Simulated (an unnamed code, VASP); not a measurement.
SnO2: VASP beside the unnamed code

The input INCAR:

```
SYSTEM = SnO2
ALGO     = Normal         ! electronic algorithm
EDIFF    = 1E-6           ! SCF threshold, eV
ENCUT    = 520            ! plane-wave cutoff, eV
GGA      = PE             ! functional
GGA_COMPAT= .False.      
ISIF     = 2              ! what is computed and relaxed
ISMEAR   = 0              ! smearing method
KPAR     = 4            
LASPH    = .True.         ! aspherical terms in the spheres
LCHARG   = .False.        ! write CHGCAR
LNONCOLLINEAR= .True.         ! non-collinear magnetism
LORBIT   = 11             ! projections on sites
LORBMOM  = .True.       
LREAL    = .False.        ! projectors in reciprocal space
LSORBIT  = .True.         ! spin-orbit coupling
LWAVE    = .False.        ! write WAVECAR
MAGMOM   = 0 0 0 0 0 0 0 0 0 0 0 0 0 0 0 0 0 0 ! initial moments
NBANDS   = 68             ! bands
NELM     = 150            ! most SCF steps
PREC     = Accurate       ! precision mode
SIGMA    = 0.01           ! smearing width, eV
```

KPOINTS

```
k-points
0
Gamma
  10 10 10
  0 0 0
```

File POSCAR:

```
SnO2
1.0
   -1.9996342317      1.9996342317      5.1012714375
    1.9996342317     -1.9996342317      5.1012714375
    1.9996342317      1.9996342317     -5.1012714375
Sn O
2 4
Direct
    0.7500000000      0.2500000000      0.5000000000
    0.0000000000      0.0000000000      0.0000000000
    0.5463404713      0.0463404713      0.5000000000
    0.7963404713      0.7963404713      0.0000000000
    0.2036595287      0.2036595287      0.0000000000
    0.9536595287      0.4536595287      0.5000000000
```

Input for the unnamed code:

```yaml
crystal:
  lattice:
    - [-1.9996342317, 1.9996342317, 5.1012714375]
    - [1.9996342317, -1.9996342317, 5.1012714375]
    - [1.9996342317, 1.9996342317, -5.1012714375]
  atoms:
    - { symbol: Sn, position: [0.75, 0.25, 0.5] }
    - { symbol: Sn, position: [0.0, 0.0, 0.0] }
    - { symbol: O, position: [0.5463404713, 0.0463404713, 0.5] }
    - { symbol: O, position: [0.7963404713, 0.7963404713, 0.0] }
    - { symbol: O, position: [0.2036595287, 0.2036595287, 0.0] }
    - { symbol: O, position: [0.9536595287, 0.4536595287, 0.5] }
kpoints:
  mp_grid: { grid: [10, 10, 10] }
  band_path:
    path:
      - [0.0, 0.0, 0.0]
      - [0.0, 0.0, 0.5]
      - [0.25, 0.25, 0.25]
      - [0.0, 0.5, 0.0]
      - [0.5, 0.5, -0.5]
      - [0.2884135344, 0.7115864656, -0.2884135344]
      - [-0.2884135344, 0.2884135344, 0.2884135344]
      - [-0.0768270689, 0.0768270689, 0.5]
      - [0.5, 0.5, -0.0768270689]
      - [0.1875, 0.1875, 0.270833]
    npoints: 1
hamiltonian:
  xc: pbe
scf:
  occupations: { method: fixed }
  n_extra_bands: 10
magnetization:
  noncollinear: true
  spin_orbit: true
output:
  forces: true
  stress: true
  eigenvalues: true
```

Alike in both runs: task single point; functional PBE; k mesh 10 × 10 × 10; non-collinear spin, spin-orbit coupling.

```csv
,VASP,unnamed code
version,VASP 6.6.1,unnamed code
potentials or method,"VASP PAW PBE potentials, release 64 (Sn_d, O)","plane waves, PAW"
plane-wave cutoff (eV),520,420
occupations,"gaussian, width 0.01 eV",fixed
valence electrons in the cell,52,52
```

```csv
,VASP,unnamed code,unnamed code less VASP
pressure (GPa),7.3,6.7,-0.62
"traceless stress, the component that is largest in VASP (GPa)",0.37,0.20,-0.164
rms of the force components (eV/Å),0.056,0.042,-0.0132
```

Atom by atom the forces differ by 0.013 eV/Å (rms over components).

Time and hardware:

- unnamed code: 9.8 s of wall time on 1 NVIDIA H100 GPU, with 2 threads of an AMD EPYC 7R13 (Zen 3).

Each time is that of a single run on a shared host, so it is rough. A time includes anything else that the run computed. The unnamed code was a development build. These times show the scale of the cost.
